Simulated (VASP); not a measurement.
# Si16O (a cell with a defect) in VASP: single point with PBE

Aim: the single point of Si16O (a cell with a defect) with PBE.

All numbers are computed with VASP 6.6.1; they aren't measurements. Logs are shortened: lines on timing, memory, paths and dates and some standing lists are left out, and cuts for length are marked.

## (1) The cell of the first run

The cell holds a defect, 17 atoms: a = 7.679 Å, b = 7.679 Å, c = 7.679 Å, α = 60.00°, β = 60.00°, γ = 60.00°.

## (2) Single point, PBE, collinear spin, ferromagnetic start

File INCAR:

```
SYSTEM = Si16O
ALGO = Normal
EDIFF = 1E-6
ENCUT = 520
GGA = PE
ISIF = 2
ISMEAR = -1
ISPIN = 2
LASPH = .True.
LCHARG = .False.
LORBIT = 11
LREAL = Auto
LWAVE = .False.
MAGMOM = 0 0 0 0 0 0 0 0 0 0 0 0 0 0 0 0 1
NBANDS = 53
NELM = 150
PREC = Accurate
SIGMA = 0.002
```

File KPOINTS:

```
k-points
0
Gamma
  2 2 2
  0 0 0
```

File POSCAR:

```
Si16O
1.0
    0.0000000000      5.4300000000      5.4300000000
    5.4300000000      0.0000000000      5.4300000000
    5.4300000000      5.4300000000      0.0000000000
Si O
16 1
Direct
    0.0030386740     -0.0186924494     -0.0097974217
    0.1040976059      0.0753867403      0.1608563536
    0.0105248619     -0.0077440147      0.5303038674
    0.1445027624      0.1484622468      0.6275598527
    0.0002486188      0.5258839779     -0.0078729282
    0.1495395948      0.6390791897      0.0901841621
    0.0095395948      0.5657458564      0.4503867403
    0.1467403315      0.6097053407      0.6403499079
    0.4724585635      0.0479281768     -0.0301197053
    0.6175322284      0.1334438306      0.1196869245
    0.5195856354     -0.0123848987      0.4764732965
    0.6156077348      0.1315009208      0.6070073665
    0.5097974217      0.4960957643     -0.0338305709
    0.6418968692      0.6988397790     -0.0053038674
    0.5094475138      0.5245119705      0.4113996317
    0.6369152855      0.6041344383      0.5787937385
   -0.0816298343      0.3115193370      1.1408563536
```

Potentials or basis: VASP PAW PBE potentials, release 64 (Si, O).

Launch:

```
$ cat potpaw_PBE.64/Si/POTCAR potpaw_PBE.64/O/POTCAR > POTCAR
$ mpirun -np 1 vasp_std > vasp.out
```

OUTCAR:

```text
SYSTEM = Si16O
   EDIFF = 1E-6
   ENCUT = 520
   GGA = PE
   ISIF = 2
   ISMEAR = -1
   ISPIN = 2
   LASPH = .True.
   LORBIT = 11
   LREAL = Auto
   NELM = 150
   PREC = Accurate

 ion  position               nearest neighbor table
   1  0.003  0.981  0.990-   6 2.16   2 2.32   4 2.32  10 2.42
   2  0.104  0.075  0.161-  17 1.64   1 2.32   3 2.36   9 2.40   5 2.84
   3  0.011  0.992  0.530-   2 2.36   8 2.40   4 2.44  12 2.51
   4  0.145  0.148  0.628-   1 2.32  11 2.39   3 2.44   7 2.63
   5  0.000  0.526  0.992-  17 1.69   8 2.22   6 2.27  14 2.38   2 2.84
   6  0.150  0.639  0.090-   1 2.16  13 2.27   5 2.27   7 2.28
   7  0.010  0.566  0.450-   6 2.28   8 2.40  16 2.42   4 2.63
   8  0.147  0.610  0.640-   5 2.22  15 2.39   7 2.40   3 2.40
   9  0.472  0.048  0.970-  14 2.27  12 2.29   2 2.40  10 2.40
  10  0.618  0.133  0.120-  11 2.24  13 2.28   9 2.40   1 2.42
  11  0.520  0.988  0.476-  10 2.24  12 2.33   4 2.39  16 2.42
  12  0.616  0.132  0.607-   9 2.29  11 2.33  15 2.50   3 2.51
  13  0.510  0.496  0.966-   6 2.27  10 2.28  14 2.38  16 2.43
  14  0.642  0.699  0.995-   9 2.27  13 2.38   5 2.38  15 2.62
  15  0.509  0.525  0.411-  16 2.37   8 2.39  12 2.50  14 2.62
  16  0.637  0.604  0.579-  15 2.37  11 2.42   7 2.42  13 2.43
  17  0.918  0.312  0.141-   2 1.64   5 1.69

  LATTYP: Found a face centered cubic cell.
 ALAT       =    10.8600000000

  Lattice vectors:

 A1 = (   0.0000000000,   5.4300000000,   5.4300000000)
 A2 = (   5.4300000000,   0.0000000000,   5.4300000000)
 A3 = (   5.4300000000,   5.4300000000,   0.0000000000)

Analysis of symmetry for initial positions (statically):
=====================================================================
 Subroutine PRICEL returns:
 Original cell was already a primitive cell.

 Routine SETGRP: Setting up the symmetry group for a
 face centered cubic supercell.

 Subroutine GETGRP returns: Found  1 space group operations
 (whereof  1 operations were pure point group operations)
 out of a pool of 48 trial point group operations.

The static configuration has the point symmetry C_1 .

Analysis of symmetry for dynamics (positions and initial velocities):
=====================================================================
 Subroutine PRICEL returns:
 Original cell was already a primitive cell.

 Routine SETGRP: Setting up the symmetry group for a
 face centered cubic supercell.

 Subroutine GETGRP returns: Found  1 space group operations
 (whereof  1 operations were pure point group operations)
 out of a pool of 48 trial point group operations.

The dynamic configuration has the point symmetry C_1 .

Analysis of structural, dynamic, and magnetic symmetry:
=====================================================================
 Subroutine PRICEL returns:
 Original cell was already a primitive cell.

 Routine SETGRP: Setting up the symmetry group for a
 face centered cubic supercell.

 Subroutine GETGRP returns: Found  1 space group operations
 (whereof  1 operations were pure point group operations)
 out of a pool of 48 trial point group operations.

The overall configuration has the point symmetry C_1 .

 Subroutine INISYM returns: Found  1 space group operations
 (whereof  1 operations are pure point group operations),
 and found     1 'primitive' translations

----------------------------------------------------------------------------------------

                                     Primitive cell

  volume of cell :     320.2060

  direct lattice vectors                    reciprocal lattice vectors
     0.000000000  5.430000000  5.430000000    -0.092081031  0.092081031  0.092081031
     5.430000000  0.000000000  5.430000000     0.092081031 -0.092081031  0.092081031
     5.430000000  5.430000000  0.000000000     0.092081031  0.092081031 -0.092081031

  length of vectors
     7.679179644  7.679179644  7.679179644     0.159489025  0.159489025  0.159489025

  position of ions in fractional coordinates (direct lattice)
     0.003038674  0.981307551  0.990202578
     0.104097606  0.075386740  0.160856354
     0.010524862  0.992255985  0.530303867
     0.144502762  0.148462247  0.627559853
     0.000248619  0.525883978  0.992127072
     0.149539595  0.639079190  0.090184162
[... 9 lines left out ...]
     0.636915286  0.604134438  0.578793739
     0.918370166  0.311519337  0.140856354

  ion indices of the primitive-cell ions
   primitive index   ion index
                 1           1
                 2           2
                 3           3
[... 60 lines left out ...]
   PREC   = accura    normal or accurate (medium, high low for compatibility)
   ISTART =      0    job   : 0-new  1-cont  2-samecut
   ICHARG =      2    charge: 1-file 2-atom 10-const
   ISPIN  =      2    spin polarized calculation?
   LNONCOLLINEAR =      F non collinear calculations
   LSORBIT =      F    spin-orbit coupling
   LASPH  =      T    aspherical Exc in radial PAW
   ENCUT  =  520.0 eV  38.22 Ry    6.18 a.u.  14.28 14.28 14.28*2*pi/ulx,y,z
   NELM   =    150;   NELMIN=  2; NELMDL= -5     # of ELM steps
   EDIFF  = 0.1E-05   stopping-criterion for ELM
   LREAL  =      T    real-space projection
   EDIFFG = 0.1E-04   stopping-criterion for IOM
   NSW    =      0    number of steps for IOM
   IBRION =     -1    ionic relax: 0-MD 1-quasi-New 2-CG
   NFREE  =      0    steps in history (QN), initial steepest desc. (CG)
   ISIF   =      2    stress and relaxation
   ISYM   =      2    0-nonsym 1-usesym 2-fastsym
   POTIM  = 0.5000    time-step for ionic-motion
   TEBEG  =    0.0;   TEEND  =   0.0 temperature during run
   PSTRESS=    0.0 pullay stress
   NELECT =      70.0000    total number of electrons
   NUPDOWN=      -1.0000    fix difference up-down
   EMIN   =  10.00;   EMAX   =-10.00  energy-range for DOS
   EFERMI =   0.00;   METHOD = LEGACY
   ISMEAR =    -1;   SIGMA  =   0.00  broadening in eV -4-tet -1-fermi 0-gaus
   EFERMI_NEDOS =   21; number of points for ismear=-14 and -15
   IALGO  =     38    algorithm
   IMIX   =      4    mixing-type and parameters
     AMIX     =   0.40;   BMIX     =  1.00
     AMIX_MAG =   1.60;   BMIX_MAG =  1.00
  volume/ion in A,a.u.               =      18.84       127.11
  Fermi-wavevector in a.u.,A,eV,Ry     =   0.986199  1.863645 13.232857  0.972588
  Thomas-Fermi vector in A             =   2.117562
   LORBIT       =     11    0 simple, 1 ext, 2 COOP (PROOUT), +10 PAW based schemes
   GGA     = PE    functional components
   LHFCALC =     F    Hartree Fock is set to
   AEXX    =    0.0000 exact exchange contribution
   IVDW    =     0    specifies the selected vdW correction
   LEPSILON=     F    determine dielectric tensor
   LRPA    =     F    only Hartree local field effects (RPA)
 spin polarized calculation
  energy-cutoff  :      520.00
  volume of cell :      320.21
 maximum number of plane-waves:      8646
 NGX is ok and might be reduce to    60

 number of electron      70.0000001 magnetization      -0.0001948

 number of electron      70.0000001 magnetization       0.0000281

 Free energy of the ion-electron system (eV)
  ---------------------------------------------------
  ext. energy  EPLUGINS =         0.00000000
  ---------------------------------------------------
  free energy    TOTEN  =       -90.23158641 eV

  energy without entropy =      -90.23158641  energy(sigma->0) =      -90.23158641

 E-fermi :   6.3148     XC(G=0):  -9.5771

 val. band max:        6.1957441225   @ k =   0.0000   0.0000   0.0000
 cond. band min:       6.3781421720   @ k =   0.0000   0.0000   0.0000
 fundamental gap:      0.1823980495
 Fermi energy:         6.3148200858

 spin component 1

 k-point     1 :       0.0000    0.0000    0.0000
  band No.  band energies     occupation
      1     -14.8098      1.00000
      2      -5.8843      1.00000
      3      -4.4403      1.00000
      4      -3.9550      1.00000
      5      -3.5990      1.00000
      6      -3.2533      1.00000
[... 389 lines left out ...]
     46       9.9925      0.00000
     47      10.2706      0.00000
 Fermi energy:         6.3148200858

 spin component 2

 k-point     1 :       0.0000    0.0000    0.0000
  band No.  band energies     occupation
      1     -14.8099      1.00000
      2      -5.8843      1.00000
      3      -4.4403      1.00000
      4      -3.9549      1.00000
      5      -3.5990      1.00000
      6      -3.2533      1.00000
[... 389 lines left out ...]
     46       9.9925      0.00000
     47      10.2706      0.00000
 [bands above 47 left out]

------------------------ aborting loop because EDIFF is reached ----------------------------------------

  FORCE on cell =-STRESS in cart. coord.  units (eV):
  Direction    XX          YY          ZZ          XY          YZ          ZX
  --------------------------------------------------------------------------------------
  -------------------------------------------------------------------------------------
  Total        9.4462993      7.0246822      5.2215140     -2.4314113     -4.9745276      2.8507871
  in kB       47.2653415     35.1485797     26.1262780    -12.1657679    -24.8904612     14.2641495
  external PRESSURE =      36.1800664 kB  Pullay stress =       0.0000000 kB

 VOLUME and BASIS-vectors are now :
 -----------------------------------------------------------------------------
  energy-cutoff  :      520.00
  volume of cell :      320.21
      direct lattice vectors                 reciprocal lattice vectors
     0.000000000  5.430000000  5.430000000    -0.092081031  0.092081031  0.092081031
     5.430000000  0.000000000  5.430000000     0.092081031 -0.092081031  0.092081031
     5.430000000  5.430000000  0.000000000     0.092081031  0.092081031 -0.092081031

 POSITION                                       TOTAL-FORCE (eV/Angst)
 -----------------------------------------------------------------------------------
     10.70530      5.39330      5.34500         1.482226     -1.367205      1.005674
      1.28280      1.43870      0.97460        -0.748536      1.528280     -0.265365
      8.26750      2.93670      5.44510         0.090524      0.027998     -0.515919
      4.21380      4.19230      1.59080        -0.606735     -1.426178      0.386467
      8.24280      5.38860      2.85690         0.435533     -0.959794     -1.300944
      3.95990      1.30170      4.28220        -0.909118      1.107520     -1.238152
[... 9 lines left out ...]
      6.42330      6.60130      6.73890         0.450472     -0.041475      0.697653
      2.45640      5.75160      6.67830         0.740245     -0.522745      1.257474
 -----------------------------------------------------------------------------------
    total drift:                               -0.001887     -0.000470      0.000604

  FREE ENERGIE OF THE ION-ELECTRON SYSTEM (eV)
  ---------------------------------------------------
  free  energy   TOTEN  =       -90.2315864079 eV

  energy  without entropy=      -90.2315864079  energy(sigma->0) =      -90.23158641

 total charge

# of ion       s       p       d       tot
------------------------------------------
    1        0.753   0.995   0.000   1.748
    2        0.748   0.937   0.000   1.685
    3        0.755   0.893   0.000   1.649
    4        0.749   0.896   0.000   1.645
    5        0.743   0.941   0.000   1.684
    6        0.752   1.042   0.000   1.794
[... 9 lines left out ...]
   16        0.749   0.892   0.000   1.641
   17        1.583   3.582   0.000   5.164
--------------------------------------------------
tot         13.619  18.472   0.000  32.090

 magnetization (x)

# of ion       s       p       d       tot
------------------------------------------
    1        0.000   0.000   0.000   0.000
    2        0.000   0.000   0.000   0.000
    3        0.000   0.000   0.000   0.000
    4       -0.000  -0.000   0.000  -0.000
    5        0.000   0.000   0.000   0.000
    6       -0.000  -0.000   0.000  -0.000
[... 9 lines left out ...]
   16       -0.000   0.000   0.000   0.000
   17       -0.000  -0.000   0.000  -0.000
--------------------------------------------------
tot          0.000  -0.000   0.000  -0.000
```

Run time: 13 min. Hardware: 1 thread of Intel Xeon 8481C, shared host; peak memory 0.71 GiB.

Results:

* Free energy: -90.2316 eV
* Pressure: 3.6 GPa
* Largest force: 2.608 eV/Å
* Band gap on the k mesh: 0.18 eV
* Net moment: 0.00 μB per cell
* Valence electrons inside the program's atomic spheres: Si 1.75, 1.69, 1.65, 1.68, 1.79, 1.70, 1.71, 1.66, 1.62, 1.64 (each value once); O 5.16

Forces in eV/Å, atoms in the order of the input:
```
Si   1.482 -1.367  1.006
Si  -0.749  1.528 -0.265
Si   0.091  0.028 -0.516
Si  -0.607 -1.426  0.386
Si   0.436 -0.960 -1.301
Si  -0.909  1.108 -1.238
Si   0.167  1.498 -2.128
Si  -1.159 -1.492  1.297
Si   1.148 -0.408 -0.078
Si  -1.458 -0.170  0.241
Si   0.854  0.719 -1.353
Si  -0.395 -0.090  1.831
Si  -0.586 -0.382  1.600
Si   0.747  1.223 -1.163
Si  -0.252  0.755 -0.274
Si   0.450 -0.041  0.698
O    0.740 -0.523  1.257
```

Caveat: the k points lie up to 0.50 Å⁻¹ apart; the atoms stand as in a frame of molecular dynamics.
